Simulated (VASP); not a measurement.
# C in VASP: notebook

Runs on C. Level: PBE+D3(BJ). Tasks: single point.

All numbers are computed with VASP 6.6.1; they aren't measurements. Logs are shortened: lines on timing, memory, paths and dates and some standing lists are left out, and cuts for length are marked.

### 1 The cell of the first run

Symmetry: P-3m1, No. 164, trigonal system. Conventional cell: a = 2.465 Å, b = 2.465 Å, c = 3.572 Å, α = 90.00°, β = 90.00°, γ = 120.00°. C (site symmetry 3m) has 3 C at 1.42 Å within 1.9 Å.

### 2 Single point, PBE+D3(BJ) (atoms displaced along a vibrational mode)

The input, INCAR:

```
ALGO = Normal ; EDIFF = 1E-6
ENCUT = 520 ; GGA = PE
ISIF = 2 ; ISMEAR = 0
IVDW = 12 ; LASPH = True
LCHARG = False ; LREAL = False
LWAVE = False ; NBANDS = 11
NELM = 80 ; PREC = Accurate
SIGMA = 0.15
```

The input, KPOINTS:

```
k-points
0
Gamma
  21 21 12
```

The input, POSCAR:

```
C
1.0
    2.4646600538      0.0000000000      0.0000000000
   -1.2323300269      2.1344582183      0.0000000000
    0.0000000000      0.0000000000      3.5719697732
C
2
Direct
    0.3333333333      0.6666666667     -0.0087626721
    0.6666666667      0.3333333333      0.0087626721
```

Potentials or basis: VASP PAW PBE potentials, release 64 (C).

Started as:

```
cat potpaw_PBE.64/C/POTCAR > POTCAR
mpirun -np 1 vasp_std > vasp.out
```

OUTCAR:

```text
EDIFF = 1E-6
   ENCUT = 520
   GGA = PE
   ISIF = 2
   ISMEAR = 0
   IVDW = 12
   LASPH = True
   LREAL = False
   NELM = 80
   PREC = Accurate
 IVDW          = 12

 ion  position               nearest neighbor table
   1  0.333  0.667  0.991-   2 1.42   2 1.42   2 1.42
   2  0.667  0.333  0.009-   1 1.42   1 1.42   1 1.42

  LATTYP: Found a hexagonal cell.
 ALAT       =     2.4646600538
 C/A-ratio  =     1.4492748270

  Lattice vectors:

 A1 = (   2.4646600538,   0.0000000000,   0.0000000000)
 A2 = (  -1.2323300269,   2.1344582183,   0.0000000000)
 A3 = (   0.0000000000,   0.0000000000,   3.5719697732)

Analysis of symmetry for initial positions (statically):
=====================================================================
 Subroutine PRICEL returns:
 Original cell was already a primitive cell.

 Routine SETGRP: Setting up the symmetry group for a
 hexagonal supercell.

 Subroutine GETGRP returns: Found 12 space group operations
 (whereof 12 operations were pure point group operations)
 out of a pool of 24 trial point group operations.

The static configuration has the point symmetry D_3d.

Analysis of symmetry for dynamics (positions and initial velocities):
=====================================================================
 Subroutine PRICEL returns:
 Original cell was already a primitive cell.

 Routine SETGRP: Setting up the symmetry group for a
 hexagonal supercell.

 Subroutine GETGRP returns: Found 12 space group operations
 (whereof 12 operations were pure point group operations)
 out of a pool of 24 trial point group operations.

The dynamic configuration has the point symmetry D_3d.

 Subroutine INISYM returns: Found 12 space group operations
 (whereof 12 operations are pure point group operations),
 and found     1 'primitive' translations

----------------------------------------------------------------------------------------

                                     Primitive cell

  volume of cell :      18.7911

  direct lattice vectors                    reciprocal lattice vectors
     2.464660054  0.000000000  0.000000000     0.405735468  0.234251482  0.000000000
    -1.232330027  2.134458218  0.000000000     0.000000000  0.468502963  0.000000000
     0.000000000  0.000000000  3.571969773     0.000000000  0.000000000  0.279957576

  length of vectors
[... 88 lines left out ...]
   ISIF   =      2    stress and relaxation
   ISYM   =      2    0-nonsym 1-usesym 2-fastsym
   POTIM  = 0.5000    time-step for ionic-motion
   TEBEG  =    0.0;   TEEND  =   0.0 temperature during run
   PSTRESS=    0.0 pullay stress
   NELECT =       8.0000    total number of electrons
   NUPDOWN=      -1.0000    fix difference up-down
   EMIN   =  10.00;   EMAX   =-10.00  energy-range for DOS
   EFERMI =   0.00;   METHOD = LEGACY
   ISMEAR =     0;   SIGMA  =   0.15  broadening in eV -4-tet -1-fermi 0-gaus
   EFERMI_NEDOS =   21; number of points for ismear=-14 and -15
   IALGO  =     38    algorithm
   IMIX   =      4    mixing-type and parameters
     AMIX     =   0.40;   BMIX     =  1.00
     AMIX_MAG =   1.60;   BMIX_MAG =  1.00
  volume/ion in A,a.u.               =       9.40        63.40
  Fermi-wavevector in a.u.,A,eV,Ry     =   1.231556  2.327303 20.636352  1.516729
  Thomas-Fermi vector in A             =   2.366360
   LORBIT       =      0    0 simple, 1 ext, 2 COOP (PROOUT), +10 PAW based schemes
   GGA     = PE    functional components
   LHFCALC =     F    Hartree Fock is set to
   AEXX    =    0.0000 exact exchange contribution
   IVDW    =    12    specifies the selected vdW correction
   LEPSILON=     F    determine dielectric tensor
   LRPA    =     F    only Hartree local field effects (RPA)
 non-spin polarized calculation
 Gauss-broadening in eV      SIGMA  =   0.15
  energy-cutoff  :      520.00
  volume of cell :       18.79
 maximum number of plane-waves:       522
   NGX =  9   NGY =  9   NGZ = 13

 number of electron       7.9999997 magnetization

 Free energy of the ion-electron system (eV)
  ---------------------------------------------------
  ext. energy  EPLUGINS =         0.00000000
  ---------------------------------------------------
  free energy    TOTEN  =       -18.39525577 eV

  energy without entropy =      -18.39508925  energy(sigma->0) =      -18.39517251

 E-fermi :   4.1509     XC(G=0):  -9.8854

 val. band max:        4.1480708148   @ k =   0.3333   0.3333   0.2500
 cond. band min:       4.3830935466   @ k =   0.3333   0.3333   0.1667
 fundamental gap:      0.2350227318
 Fermi energy:         4.1509234320

 k-point     1 :       0.0000    0.0000    0.0000
  band No.  band energies     occupation
      1     -15.4373      2.00000
      2      -2.6920      2.00000
      3       1.1645      2.00000
      4       1.1645      2.00000
      5       7.9187      0.00000
      6      12.4680      0.00000
      7      12.4680      0.00000
      8      15.7905      0.00000
      9      16.5671      0.00000
     10      26.3944      0.00000
     11      27.7541      0.00000
[... 309 lines left out ...]
 k-point    24 :       0.1905    0.0952    0.0000
  band No.  band energies     occupation
      1     -13.9380      2.00000
      2      -3.0036      2.00000
      3      -1.3277      2.00000
      4      -0.9844      2.00000
      5       9.6727      0.00000
      6      11.9355      0.00000
      7      13.0769      0.00000
      8      16.0625      0.00000
      9      19.8852      0.00000
     10      24.1051      0.00000
     11      26.8637      0.00000

 [... further k-points ...]

------------------------ aborting loop because EDIFF is reached ----------------------------------------

 Edisp (eV)   -0.29000

 E8    (eV) :    -0.0815

  FORCE on cell =-STRESS in cart. coord.  units (eV):
  Direction    XX          YY          ZZ          XY          YZ          ZX
  --------------------------------------------------------------------------------------
  -------------------------------------------------------------------------------------
  Total       0.07562     0.07562    -0.07362     0.00000     0.00000     0.00000
  in kB       6.44753     6.44753    -6.27717     0.00000     0.00000     0.00000
  external pressure =        2.21 kB  Pullay stress =        0.00 kB

 VOLUME and BASIS-vectors are now :
 -----------------------------------------------------------------------------
  energy-cutoff  :      520.00
  volume of cell :       18.79
      direct lattice vectors                 reciprocal lattice vectors
     2.464660054  0.000000000  0.000000000     0.405735468  0.234251482  0.000000000
    -1.232330027  2.134458218  0.000000000     0.000000000  0.468502963  0.000000000
     0.000000000  0.000000000  3.571969773     0.000000000  0.000000000  0.279957576

 POSITION                                       TOTAL-FORCE (eV/Angst)
 -----------------------------------------------------------------------------------
     -0.00000      1.42297      3.54067         0.000000      0.000000      1.048290
      1.23233      0.71149      0.03130        -0.000000      0.000000     -1.048290
 -----------------------------------------------------------------------------------
    total drift:                                0.000000     -0.000000      0.000000

  FREE ENERGIE OF THE ION-ELECTRON SYSTEM (eV)
  ---------------------------------------------------
  free  energy   TOTEN  =       -18.6852558807 eV

  energy  without entropy=      -18.6850893615  energy(sigma->0) =      -18.68517262
```

stdout:

```text
POSCAR found type information on POSCAR C
 POSCAR found :  1 types and       2 ions
 scaLAPACK will be used
 LDA part: xc-table for (Slater+PW92), standard interpolation
 POSCAR, INCAR and KPOINTS ok, starting setup
 FFT: planning ... GRIDC
 FFT: planning ... GRID_SOFT
 FFT: planning ... GRID
 WAVECAR not read
 entering main loop
```

It took 60 s on 1 thread of Intel Xeon Platinum 8259CL at 2.50GHz (Skylake/Cascade Lake), shared host; peak memory 0.2 GiB.

Results:

* Free energy: -18.6853 eV
* Pressure: 0.2 GPa
* Largest force: 1.048 eV/Å
* Band gap on the k mesh: zero (bands 4 and 5 overlap by 0.92 eV)
* Dispersion energy per atom: -0.145 eV

Forces in eV/Å, atoms in the order of the input:
```
C    0.000  0.000  1.048
C    0.000  0.000 -1.048
```

Caveat: the cell differs from its parent crystal (atoms displaced along a vibrational mode); forces of over 1 eV/Å act on the atoms, so gaps and moduli don't describe the material at rest.

### 3 Single point, PBE+D3(BJ) (atoms displaced along a vibrational mode)

The input, INCAR:

```
PREC     = Accurate       # precision mode
ENCUT    = 520            # plane-wave cutoff, eV
EDIFF    = 1E-6           # SCF threshold, eV
ISMEAR   = 0              # smearing method
SIGMA    = 0.15           # smearing width, eV
LREAL    = False          # projectors in reciprocal space
LASPH    = True           # aspherical terms in the spheres
NELM     = 60             # most SCF steps
ALGO     = Normal         # electronic algorithm
ISIF     = 2              # what is computed and relaxed
LWAVE    = False          # write WAVECAR
LCHARG   = False          # write CHGCAR
GGA      = PE             # functional
IVDW     = 12             # dispersion correction
NBANDS   = 11             # bands
```

The input, KPOINTS:

```
regular mesh
0
Gamma
  21 21 12
```

The input, POSCAR:

```
C
1.0
    2.4646600538      0.0000000000      0.0000000000
   -1.2323300269      2.1344582183      0.0000000000
    0.0000000000      0.0000000000      3.5719697732
C
2
Direct
    0.3089892053      0.6666666667      0.0000000000
    0.6910107947      0.3333333333      0.0000000000
```

Potentials or basis: VASP PAW PBE potentials, release 64 (C).

Started as:

```
cat potpaw_PBE.64/C/POTCAR > POTCAR
mpirun -np 1 vasp_std > vasp.out
```

OUTCAR:

```text
PREC = Accurate
   ENCUT = 520
   EDIFF = 1E-6
   ISMEAR = 0
   LREAL = False
   LASPH = True
   NELM = 60
   ISIF = 2
   GGA = PE
   IVDW = 12
 IVDW          = 12

 ion  position               nearest neighbor table
   1  0.309  0.667  0.000-   2 1.32   2 1.43   2 1.53
   2  0.691  0.333  0.000-   1 1.32   1 1.43   1 1.53

  LATTYP: Found a hexagonal cell.
 ALAT       =     2.4646600538
 C/A-ratio  =     1.4492748270

  Lattice vectors:

 A1 = (   2.4646600538,   0.0000000000,   0.0000000000)
 A2 = (  -1.2323300269,   2.1344582183,   0.0000000000)
 A3 = (   0.0000000000,   0.0000000000,   3.5719697732)

Analysis of symmetry for initial positions (statically):
=====================================================================
 Subroutine PRICEL returns:
 Original cell was already a primitive cell.

 Routine SETGRP: Setting up the symmetry group for a
 hexagonal supercell.

 Subroutine GETGRP returns: Found  4 space group operations
 (whereof  4 operations were pure point group operations)
 out of a pool of 24 trial point group operations.

The static configuration has the point symmetry C_2h.

[... 170 lines left out ...]
      2      -2.7584      2.00000
      3      -0.5777      2.00000
      4       3.0155      2.00000
      5       8.0014      0.00000
      6      10.1493      0.00000
      7      14.6018      0.00000
      8      15.8619      0.00000
      9      16.8392      0.00000
     10      26.2603      0.00000
     11      27.4462      0.00000
[... 309 lines left out ...]
 k-point    24 :       0.0000    0.3810    0.0000
  band No.  band energies     occupation
      1     -12.1476      2.00000
      2      -6.8963      2.00000
      3      -1.5929      2.00000
      4       0.8913      2.00000
      5       8.3897      0.00000
      6      10.7899      0.00000
      7      12.3189      0.00000
      8      18.3578      0.00000
      9      22.7440      0.00000
     10      23.2407      0.00000
     11      25.2045      0.00000

 [... further k-points ...]

------------------------ aborting loop because EDIFF is reached ----------------------------------------

 Edisp (eV)   -0.29031

 E8    (eV) :    -0.0816

  FORCE on cell =-STRESS in cart. coord.  units (eV):
  Direction    XX          YY          ZZ          XY          YZ          ZX
  --------------------------------------------------------------------------------------
  -------------------------------------------------------------------------------------
  Total       1.32986     0.98957    -0.02806     1.48755     0.00000     0.00000
  in kB     113.38721    84.37315    -2.39283   126.83237     0.00000     0.00000
  external pressure =       65.12 kB  Pullay stress =        0.00 kB

 VOLUME and BASIS-vectors are now :
 -----------------------------------------------------------------------------
  energy-cutoff  :      520.00
  volume of cell :       18.79
      direct lattice vectors                 reciprocal lattice vectors
     2.464660054  0.000000000  0.000000000     0.405735468  0.234251482  0.000000000
    -1.232330027  2.134458218  0.000000000     0.000000000  0.468502963  0.000000000
     0.000000000  0.000000000  3.571969773     0.000000000  0.000000000  0.279957576

 POSITION                                       TOTAL-FORCE (eV/Angst)
 -----------------------------------------------------------------------------------
     -0.06000      1.42297      0.00000         6.449896      0.942047      0.000000
      1.29233      0.71149      0.00000        -6.449896     -0.942047      0.000000
 -----------------------------------------------------------------------------------
    total drift:                                0.000000     -0.000000      0.000000

  FREE ENERGIE OF THE ION-ELECTRON SYSTEM (eV)
  ---------------------------------------------------
  free  energy   TOTEN  =       -18.3307599503 eV

  energy  without entropy=      -18.3302164099  energy(sigma->0) =      -18.33048818
```

OSZICAR:

```text
N       E                     dE             d eps       ncg     rms          rms(c)
DAV:   1     0.667605897974E+01    0.66761E+01   -0.43996E+03 34813   0.655E+02
DAV:   2    -0.187034858542E+02   -0.25380E+02   -0.24193E+02 44869   0.131E+02
DAV:   3    -0.193405114213E+02   -0.63703E+00   -0.63541E+00 43508   0.174E+01
DAV:   4    -0.193429841528E+02   -0.24727E-02   -0.24725E-02 39483   0.131E+00
DAV:   5    -0.193429951900E+02   -0.11037E-04   -0.11037E-04 42793   0.792E-02    0.655E+00
DAV:   6    -0.183500200757E+02    0.99298E+00   -0.79946E-01 39073   0.550E+00    0.379E+00
DAV:   7    -0.180357752762E+02    0.31424E+00   -0.92953E-01 39971   0.591E+00    0.109E+00
DAV:   8    -0.180407635228E+02   -0.49882E-02   -0.26432E-02 37669   0.107E+00    0.140E-01
DAV:   9    -0.180403352045E+02    0.42832E-03   -0.11122E-03 40647   0.222E-01    0.617E-02
DAV:  10    -0.180404417914E+02   -0.10659E-03   -0.15919E-04 37227   0.899E-02    0.230E-02
DAV:  11    -0.180404535576E+02   -0.11766E-04   -0.13133E-05 39842   0.254E-02    0.386E-03
DAV:  12    -0.180404541020E+02   -0.54444E-06   -0.20795E-06 37922   0.102E-02
   1 F= -.18330760E+02 E0= -.18330488E+02  d E =-.543540E-03
```

stdout:

```text
POSCAR found type information on POSCAR C
 POSCAR found :  1 types and       2 ions
 scaLAPACK will be used
 LDA part: xc-table for (Slater+PW92), standard interpolation
 POSCAR, INCAR and KPOINTS ok, starting setup
 FFT: planning ... GRIDC
 FFT: planning ... GRID_SOFT
 FFT: planning ... GRID
 WAVECAR not read
 entering main loop
```

Run time: 2.9 min. Hardware: 1 thread of Intel Xeon Platinum 8259CL at 2.50GHz (Skylake/Cascade Lake), shared host; peak memory 0.35 GiB.

What came out:

* Free energy: -18.3308 eV
* Pressure: 6.5 GPa
* Largest force: 6.518 eV/Å
* Band gap on the k mesh: zero (bands 4 and 5 overlap by 0.45 eV)
* Dispersion energy per atom: -0.145 eV

Forces on the atoms (eV/Å):
```
C    6.450  0.942  0.000
C   -6.450 -0.942  0.000
```

Caveat: the cell differs from its parent crystal (atoms displaced along a vibrational mode); the stress differs along the axes, from -0 to 11 GPa; forces of over 1 eV/Å act on the atoms, so gaps and moduli don't describe the material at rest.

### 4 Single point, PBE+D3(BJ) (atoms displaced along a vibrational mode)

The input, INCAR:

```
PREC = Accurate
ENCUT = 520
EDIFF = 1E-7
ISMEAR = 0
SIGMA = 0.15
LREAL = False
LASPH = True
NELM = 80
ALGO = Normal
ISIF = 2
LWAVE = False
LCHARG = False
GGA = PE
IVDW = 12
NBANDS = 11
```

KPOINTS is that of step 3.

The input, POSCAR:

```
C
1.0
    2.4646600538      0.0000000000      0.0000000000
   -1.2323300269      2.1344582183      0.0000000000
    0.0000000000      0.0000000000      3.5719697732
C
2
Direct
    0.3252186240      0.6666666667      0.0000000000
    0.6747813760      0.3333333333      0.0000000000
```

Started as:

```
cat potpaw_PBE.64/C/POTCAR > POTCAR
mpirun -np 1 vasp_std > vasp.out
```

It took 3.1 min on 1 thread of Intel Xeon Platinum 8259CL at 2.50GHz (Skylake/Cascade Lake), shared host; peak memory 0.35 GiB.

Results (log left out):

| Quantity | Value |
| --- | --- |
| Free energy | -18.6747 eV |
| Pressure | 1.1 GPa |
| Largest force | 2.164 eV/Å |
| Band gap on the k mesh | zero (bands 4 and 5 overlap by 0.38 eV) |
| Dispersion energy per atom | -0.145 eV |

Forces in eV/Å, atoms in the order of the input:
```
C    2.161  0.103  0.000
C   -2.161 -0.103  0.000
```

Stress tensor (GPa, compression positive):
```
 1.86  4.03  0.00
 4.03  1.53  0.00
 0.00  0.00 -0.07
```

Levels at points of the mesh, in eV from the Fermi level:
| k point | band 2 | band 3 | band 4 | band 5 | band 6 | band 7 |
| --- | --- | --- | --- | --- | --- | --- |
| (0.00, 0.00, 0.00) | -6.87 | -3.62 | -2.42 | 3.83 | 7.52 | 9.08 |
| (0.00, 0.00, 0.50) | -8.29 | -3.60 | -2.40 | 7.58 | 9.15 | 9.18 |

Caveat: the cell differs from its parent crystal (atoms displaced along a vibrational mode); forces of over 1 eV/Å act on the atoms, so gaps and moduli don't describe the material at rest.

[end of part 1 of 2]

The gap in the log of VASP goes by the Fermi energy; the results here count the filled bands.